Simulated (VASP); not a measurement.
Set up this calculation in VASP 6.6.1, as the native input.

| Quantity | Value |
| --- | --- |
| Task | single point |
| Functional | r2SCAN |
| Potentials or basis | VASP PAW PBE potentials, release 64 (I, Ag) |
| Cutoff | 550 eV |
| k mesh | 7 × 7 × 4 |
| Occupations | fermi-dirac, width 0.05 eV |
| Spin | no spin polarisation |
| Dipole correction | no |
| Further INCAR settings | ALGO = Normal; EDIFF = 1e-06; NBANDS = 26 |

AgI:

```xyz
4
Lattice="4.4963 0.0000 0.0000 -2.2482 3.8939 0.0000 0.0000 0.0000 7.3665" Properties=species:S:1:pos:R:3 pbc="T T T"
I     0.0000    2.5959    3.6832
I     2.2482    1.2980    0.0000
Ag    0.0000    2.5959    0.9576
Ag    2.2482    1.2980    4.6409
```

These files were run (other wordings do the same):

POSCAR

```
AgI
1.0
    4.4963002390      0.0000000000      0.0000000000
   -2.2481501195      3.8939102300      0.0000000000
    0.0000000000      0.0000000000      7.3664875375
I Ag
2 2
Direct
    0.3333333333      0.6666666667      0.5000000000
    0.6666666667      0.3333333333      0.0000000000
    0.3333333333      0.6666666667      0.1300000000
    0.6666666667      0.3333333333      0.6300000000
```

INCAR.step1

```
PREC = Accurate
ENCUT = 550
ISMEAR = -1
SIGMA = 0.05
LREAL = False
LASPH = True
NELM = 120
NBANDS = 26
GGA = PE
ALGO = Normal
EDIFF = 1E-5
LWAVE = True
LCHARG = False
GGA_COMPAT = False
```

INCAR.step2

```
PREC = Accurate
ENCUT = 550
EDIFF = 1E-6
ISMEAR = -1
SIGMA = 0.05
LREAL = False
LASPH = True
NELM = 120
ALGO = Normal
ISIF = 2
LWAVE = False
LCHARG = False
METAGGA = R2SCAN
LMIXTAU = True
NBANDS = 26
ISTART = 1
GGA_COMPAT = False
```

KPOINTS

```
Automatic mesh
0
Gamma
  7 7 4
```

Potentials or basis: VASP PAW PBE potentials, release 64 (I, Ag).

Run with:

```bash
$ cat potpaw_PBE.64/I/POTCAR potpaw_PBE.64/Ag/POTCAR > POTCAR
$ cp INCAR.step1 INCAR
$ mpirun -np 1 vasp_std > vasp.out
$ cp INCAR.step2 INCAR
$ mpirun -np 1 vasp_std > vasp.out
```

It gave:

```
Pressure               : 3.6 GPa
Largest force          : 0.100 eV/Å
Band gap on the k mesh : 1.85 eV
```

Caveat: the cell stands under pressure; the PAW data sets were made with another functional, which shifts forces and pressure a little; spin-orbit coupling is left out, which moves the levels of the heavy elements.

Run time: 10 min on 1 thread of Oxide Virtual Turin-like Processor (shared host), peak memory 0.28 GiB.
